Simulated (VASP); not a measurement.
# BaO (Fm-3m) in VASP: G0W0 quasiparticle levels with PBEsol

Aim: the G0W0 quasiparticle levels of BaO with PBEsol.

Everything below comes from runs of VASP 6.6.1. Logs are shortened: lines on timing, memory, paths and dates and some standing lists are left out, and cuts for length are marked.

## 1. The cell of the first run

Symmetry: Fm-3m, No. 225, cubic system. The conventional cell has a = 5.544 Å, b = 5.544 Å, c = 5.544 Å, α = 90.00°, β = 90.00°, γ = 90.00°. Ba (site symmetry m-3m) has 6 O at 2.77 Å within 3.7 Å. O (site symmetry m-3m) has 6 Ba at 2.77 Å within 3.7 Å.

## 2. G0W0 quasiparticle levels, PBEsol

Contents of POSCAR:

```
BaO
1.0
    0.0000000000      2.7719428475      2.7719428475
    2.7719428475      0.0000000000      2.7719428475
    2.7719428475      2.7719428475      0.0000000000
Ba O
1 1
Direct
    0.0000000000      0.0000000000      0.0000000000
    0.5000000000      0.5000000000      0.5000000000
```

Contents of INCAR.step1:

```
SYSTEM = BaO
  PREC = Accurate
  ENCUT = 500
  EDIFF = 1E-8
  ISMEAR = 0
  SIGMA = 0.01
  LREAL = .FALSE.
  LASPH = .TRUE.
  NELM = 100
  ALGO = Normal
  LWAVE = .TRUE.
  LCHARG = .FALSE.
  GGA = PS
```

Contents of INCAR.step2:

```
SYSTEM = BaO
  PREC = Accurate
  ENCUT = 500
  EDIFF = 1E-8
  ISMEAR = 0
  SIGMA = 0.01
  LREAL = .FALSE.
  LASPH = .TRUE.
  NELM = 1
  ALGO = Exact
  LWAVE = .TRUE.
  LCHARG = .FALSE.
  GGA = PS
  NBANDS = 38
  LOPTICS = .TRUE.
  ISTART = 1
```

Contents of INCAR.step3:

```
SYSTEM = BaO
  PREC = Accurate
  ENCUT = 500
  EDIFF = 1E-8
  ISMEAR = 0
  SIGMA = 0.01
  LREAL = .FALSE.
  LASPH = .TRUE.
  ALGO = EVGW0
  LWAVE = .FALSE.
  LCHARG = .FALSE.
  GGA = PS
  NELMGW = 1
  NBANDS = 38
  ENCUTGW = 60
  NOMEGA = 48
  PRECFOCK = Fast
  ISTART = 1
  NBANDSGW = 16
```

Contents of KPOINTS:

```
Automatic mesh
0
G
  4 4 4
  0 0 0
```

Potentials or basis: VASP PAW PBE potentials, release 64 (Ba_sv_GW, O_GW).

Run with:

```sh
$ cat potpaw_PBE.64/Ba_sv_GW/POTCAR potpaw_PBE.64/O_GW/POTCAR > POTCAR
$ cp INCAR.step1 INCAR
$ mpirun -np 1 vasp_std > vasp.out
$ cp INCAR.step2 INCAR
$ mpirun -np 1 vasp_std > vasp.out
$ cp INCAR.step3 INCAR
$ mpirun -np 1 vasp_std > vasp.out
```

OUTCAR:

```text
SYSTEM = BaO
   PREC = Accurate
   ENCUT = 500
   EDIFF = 1E-8
   ISMEAR = 0
   LREAL = .FALSE.
   LASPH = .TRUE.
   GGA = PS
   NELMGW = 1
   ENCUTGW = 60
   PRECFOCK = Fast
   ISTART = 1

 ion  position               nearest neighbor table
   1  0.000  0.000  0.000-
   2  0.500  0.500  0.500-

  LATTYP: Found a face centered cubic cell.
 ALAT       =     5.5438856950

  Lattice vectors:

 A1 = (   0.0000000000,   2.7719428475,   2.7719428475)
 A2 = (   2.7719428475,   0.0000000000,   2.7719428475)
 A3 = (   2.7719428475,   2.7719428475,   0.0000000000)

Analysis of symmetry for initial positions (statically):
=====================================================================
 Subroutine PRICEL returns:
 Original cell was already a primitive cell.

 Routine SETGRP: Setting up the symmetry group for a
 face centered cubic supercell.

 Subroutine GETGRP returns: Found 48 space group operations
 (whereof 48 operations were pure point group operations)
 out of a pool of 48 trial point group operations.

The static configuration has the point symmetry O_h .

Analysis of symmetry for dynamics (positions and initial velocities):
=====================================================================
 Subroutine PRICEL returns:
 Original cell was already a primitive cell.

 Routine SETGRP: Setting up the symmetry group for a
 face centered cubic supercell.

 Subroutine GETGRP returns: Found 48 space group operations
 (whereof 48 operations were pure point group operations)
 out of a pool of 48 trial point group operations.

The dynamic configuration has the point symmetry O_h .

 Subroutine INISYM returns: Found 48 space group operations
 (whereof 48 operations are pure point group operations),
 and found     1 'primitive' translations

----------------------------------------------------------------------------------------

                                     Primitive cell

  volume of cell :      42.5974

  direct lattice vectors                    reciprocal lattice vectors
     0.000000000  2.771942848  2.771942848    -0.180378899  0.180378899  0.180378899
     2.771942848  0.000000000  2.771942848     0.180378899 -0.180378899  0.180378899
     2.771942848  2.771942848  0.000000000     0.180378899  0.180378899 -0.180378899

  length of vectors
     3.920119169  3.920119169  3.920119169     0.312425418  0.312425418  0.312425418

  position of ions in fractional coordinates (direct lattice)
     0.000000000  0.000000000  0.000000000
     0.500000000  0.500000000  0.500000000

  ion indices of the primitive-cell ions
   primitive index   ion index
                 1           1
                 2           2

----------------------------------------------------------------------------------------

 KPOINTS: Automatic mesh

Automatic generation of k-mesh.
 Grid dimensions read from file:
 generate k-points for:    4    4    4

 Generating k-lattice:

  Cartesian coordinates                     Fractional coordinates (reciprocal lattice)
    -0.045094725  0.045094725  0.045094725     0.250000000  0.000000000  0.000000000
     0.045094725 -0.045094725  0.045094725     0.000000000  0.250000000  0.000000000
     0.045094725  0.045094725 -0.045094725     0.000000000  0.000000000  0.250000000

  Length of vectors
     0.078106355  0.078106355  0.078106355

  Shift w.r.t. Gamma in fractional coordinates (k-lattice)
     0.000000000  0.000000000  0.000000000

 Subroutine IBZKPT returns following result:
 ===========================================

 Found      8 irreducible k-points:

 Following reciprocal coordinates:
            Coordinates               Weight
  0.000000  0.000000  0.000000      1.000000
  0.250000  0.000000  0.000000      8.000000
  0.500000  0.000000  0.000000      4.000000
  0.250000  0.250000  0.000000      6.000000
  0.500000  0.250000  0.000000     24.000000
 -0.250000  0.250000  0.000000     12.000000
  0.500000  0.500000  0.000000      3.000000
 -0.250000  0.500000  0.250000      6.000000
   k-points           NKPTS =      8   k-points in BZ     NKDIM =     64   number of bands    NBANDS=     38
   number of dos      NEDOS =    301   number of ions     NIONS =      2
   total plane-waves  NPLWV =  27000
   dimension x,y,z NGX =    30 NGY =   30 NGZ =   30
   dimension x,y,z NGXF=    60 NGYF=   60 NGZF=   60
   ions per type =               1   1
   NGX,Y,Z   is equivalent  to a cutoff of  12.72, 12.72, 12.72 a.u.
   NGXF,Y,Z  is equivalent  to a cutoff of  25.45, 25.45, 25.45 a.u.
 SYSTEM =  BaO
   PREC   = accura    normal or accurate (medium, high low for compatibility)
   ISTART =      1    job   : 0-new  1-cont  2-samecut
   ICHARG =      0    charge: 1-file 2-atom 10-const
   ISPIN  =      1    spin polarized calculation?
   LNONCOLLINEAR =      F non collinear calculations
   LSORBIT =      F    spin-orbit coupling
   LASPH  =      T    aspherical Exc in radial PAW
   ENCUT  =  500.0 eV  36.75 Ry    6.06 a.u.   7.15  7.15  7.15*2*pi/ulx,y,z
   NELM   =     60;   NELMIN=  2; NELMDL=  0     # of ELM steps
   EDIFF  = 0.1E-07   stopping-criterion for ELM
   LREAL  =      F    real-space projection
   EDIFFG = 0.1E-06   stopping-criterion for IOM
   NSW    =      0    number of steps for IOM
   IBRION =     -1    ionic relax: 0-MD 1-quasi-New 2-CG
   NFREE  =      0    steps in history (QN), initial steepest desc. (CG)
   ISIF   =      0    stress and relaxation
   ISYM   =      3    0-nonsym 1-usesym 2-fastsym
   POTIM  = 0.5000    time-step for ionic-motion
   TEBEG  =    0.0;   TEEND  =   0.0 temperature during run
   PSTRESS=    0.0 pullay stress
   NELECT =      16.0000    total number of electrons
   NUPDOWN=      -1.0000    fix difference up-down
   EMIN   =  10.00;   EMAX   =-10.00  energy-range for DOS
   EFERMI =   0.00;   METHOD = LEGACY
   ISMEAR =     0;   SIGMA  =   0.01  broadening in eV -4-tet -1-fermi 0-gaus
   EFERMI_NEDOS =   21; number of points for ismear=-14 and -15
   IALGO  =     38    algorithm
   IMIX   =      4    mixing-type and parameters
     AMIX     =   0.40;   BMIX     =  1.00
     AMIX_MAG =   1.60;   BMIX_MAG =  1.00
  volume/ion in A,a.u.               =      21.30       143.73
  Fermi-wavevector in a.u.,A,eV,Ry     =   1.181192  2.232130 18.983051  1.395215
  Thomas-Fermi vector in A             =   2.317470
   LORBIT       =      0    0 simple, 1 ext, 2 COOP (PROOUT), +10 PAW based schemes
   GGA     = PS    functional components
   LHFCALC =     T    Hartree Fock is set to
   PRECFOCK=fast      Normal, Fast or Accurate (Low or Medium for compatibility)
   ENCUT4O =  -1.0   cutoff for four orbital integrals eV
   NKREDX  =     1    reduce k-point grid by
   NKREDY  =     1    reduce k-point grid by
   NKREDZ  =     1    reduce k-point grid by
   AEXX    =    1.0000 exact exchange contribution
   HFSCREEN=    0.0000 screening length (either q_TF or 0.3 A-1)
   HFSCREENC=   0.0000 screening length for correlation (either q_TF or 0.3 A-1)
   ENCUTFOCK=  -1.0 apply spherical cutoff to Coloumb kernel
   IVDW    =     0    specifies the selected vdW correction
   LEPSILON=     F    determine dielectric tensor
   LRPA    =     F    only Hartree local field effects (RPA)
   LRPAFORCE           =     F    calculate RPA forces
   ENCUTGW             =  60.0    cutoff for response function in eV
   ENCUTGWSOFT         =  48.0    soft cutoff for Coulomb kernel in GW response function in eV
   ENCUTLF             =  -1.0    cutoff for local field effects
   NELMGW              =     1    number of iterations in solving QP/BSE equation
   NELMHF              =     1    number of iterations in the inner HF iteration
   NKREDLFX            =     1    NKREDLFY  =   1   NKREDLFZ  =   1
 non-spin polarized calculation
 Gauss-broadening in eV      SIGMA  =   0.01
  energy-cutoff  :      500.00
  volume of cell :       42.60
 maximum number of plane-waves:      1106
 NGX is ok and might be reduce to    30
  NGX = 16; NGY = 16; NGZ = 16
   NGX = 15   NGY = 15   NGZ = 15
 maximum number of plane-waves:        59
 NGX is ok and might be reduce to    10

 QP shifts <psi_nk| G(iteration)W_0 |psi_nk>: iteration 1
 for sc-GW calculations column KS-energies equals QP-energies in previous step
 and V_xc(KS)=  KS-energies - (<T + V_ion + V_H > + <T+V_H+V_ion>^1  + <V_x>^1)

 k-point   1 :       0.0000    0.0000    0.0000
  band No.  KS-energies  QP-energies   sigma(KS)   V_xc(KS)     V^pw_x(r,r')   Z            occupation Imag(sigma)

      1     -21.5878     -22.1841     -15.9980     -15.1052     -24.4260       0.6679       2.0000       1.5022
      2     -10.7647     -12.4784     -21.9625     -19.2532     -30.5915       0.6325       2.0000       0.8921
      3      -6.0927      -7.0881     -15.6092     -14.3335     -19.2907       0.7803       2.0000       0.2513
      4      -6.0927      -7.0881     -15.6092     -14.3335     -19.2907       0.7803       2.0000       0.2513
      5      -6.0927      -7.0881     -15.6092     -14.3335     -19.2907       0.7803       2.0000       0.2513
      6       3.7065       3.4249     -18.3798     -17.9916     -23.0942       0.7252       2.0000       0.1982
[... 8 lines left out ...]
     15      11.6035      14.1740      -6.8382     -10.0780      -2.0783       0.7934       0.0000      -0.2383
     16      14.7322      19.9722      -8.5359     -15.4723      -3.1092       0.7554       0.0000      -0.2120

 k-point   2 :       0.2500    0.0000    0.0000
  band No.  KS-energies  QP-energies   sigma(KS)   V_xc(KS)     V^pw_x(r,r')   Z            occupation Imag(sigma)

      1     -21.4610     -22.0514     -16.0611     -15.1848     -24.4279       0.6737       2.0000       1.4504
      2     -11.1302     -12.7688     -21.1232     -18.5436     -29.6812       0.6352       2.0000       0.8777
      3      -6.2214      -7.3039     -16.1602     -14.7657     -20.0634       0.7763       2.0000       0.2775
      4      -6.1547      -7.1587     -15.5459     -14.2594     -19.2000       0.7804       2.0000       0.2427
      5      -6.1547      -7.1587     -15.5459     -14.2594     -19.2000       0.7804       2.0000       0.2427
      6       2.7873       2.3872     -16.3610     -15.8066     -20.7044       0.7218       2.0000       0.2177
[... 8 lines left out ...]
     15      13.5069      17.3932      -7.7770     -12.7756      -2.7340       0.7775       0.0000      -0.2457
     16      14.4328      19.4466      -8.2751     -14.8279      -2.9286       0.7651       0.0000      -0.2170

 k-point   3 :       0.5000    0.0000    0.0000
  band No.  KS-energies  QP-energies   sigma(KS)   V_xc(KS)     V^pw_x(r,r')   Z            occupation Imag(sigma)

      1     -21.3274     -21.9084     -16.1283     -15.2732     -24.4312       0.6794       2.0000       1.3937
      2     -11.4976     -13.0576     -20.3665     -17.8960     -28.8790       0.6314       2.0000       0.8888
      3      -6.3342      -7.4964     -16.6510     -15.1472     -20.7552       0.7728       2.0000       0.3086
      4      -6.2142      -7.2273     -15.4894     -14.1901     -19.1153       0.7797       2.0000       0.2342
      5      -6.2142      -7.2273     -15.4894     -14.1901     -19.1153       0.7797       2.0000       0.2342
      6       2.1340       1.6596     -15.3683     -14.7098     -19.6703       0.7205       2.0000       0.2482
[... 74 lines left out ...]
      1     -21.2585     -21.8392     -16.1721     -15.3277     -24.4603       0.6878       2.0000       1.4035
      2     -10.9422     -12.6534     -21.8712     -19.1376     -30.6058       0.6260       2.0000       0.9012
      3      -7.6042      -8.6958     -14.7100     -13.2608     -18.8804       0.7533       2.0000       0.4103
      4      -6.6885      -7.7202     -15.2841     -13.9330     -19.1601       0.7636       2.0000       0.3141
      5      -6.6885      -7.7202     -15.2841     -13.9330     -19.1601       0.7636       2.0000       0.3141
      6       3.9372       3.6825     -18.5350     -18.1870     -23.1553       0.7318       2.0000       0.1881
[... 8 lines left out ...]
     15      13.9973      18.6635      -8.0069     -14.0823      -2.7086       0.7680       0.0000      -0.2234
     16      14.0086      15.9255      -9.3668     -11.8084      -5.2932       0.7851       0.0000      -0.3253

 k-point   8 :      -0.2500    0.5000    0.2500
  band No.  KS-energies  QP-energies   sigma(KS)   V_xc(KS)     V^pw_x(r,r')   Z            occupation Imag(sigma)

      1     -21.2531     -21.8335     -16.1729     -15.3293     -24.4537       0.6880       2.0000       1.3918
      2     -11.1397     -12.8008     -21.3475     -18.7032     -30.0116       0.6282       2.0000       0.8914
      3      -7.1766      -8.2442     -14.9534     -13.5453     -18.9736       0.7582       2.0000       0.3675
      4      -7.1766      -8.2442     -14.9534     -13.5453     -18.9736       0.7582       2.0000       0.3675
      5      -6.1692      -7.2286     -15.9698     -14.6117     -19.7609       0.7801       2.0000       0.2573
      6       2.7914       2.4062     -17.1956     -16.6554     -21.9434       0.7130       2.0000       0.2341
[... 8 lines left out ...]
     15      14.0317      15.9933      -9.3456     -11.8382      -5.3086       0.7870       0.0000      -0.3282
     16      14.3801      17.3121      -9.4596     -13.2256      -5.2360       0.7786       0.0000      -0.2066
```

Run time: 2.6 min. Hardware: 1 thread of AMD EPYC 7R43 (Zen 3), shared host; peak memory 0.36 GiB.

What came out:

```
Quasiparticle gap                                   : 3.21 eV
Least direct quasiparticle gap                      : 3.21 eV
Band gap of the starting levels on the mesh         : 1.94 eV
Least direct gap of the starting levels on the mesh : 1.94 eV
```

Caveat: the k points lie up to 0.49 Å⁻¹ apart; bands, screening cutoff and mesh are small and nothing is extrapolated, so the quasiparticle values aren't converged; spin-orbit coupling is left out, which moves the levels of the heavy elements.
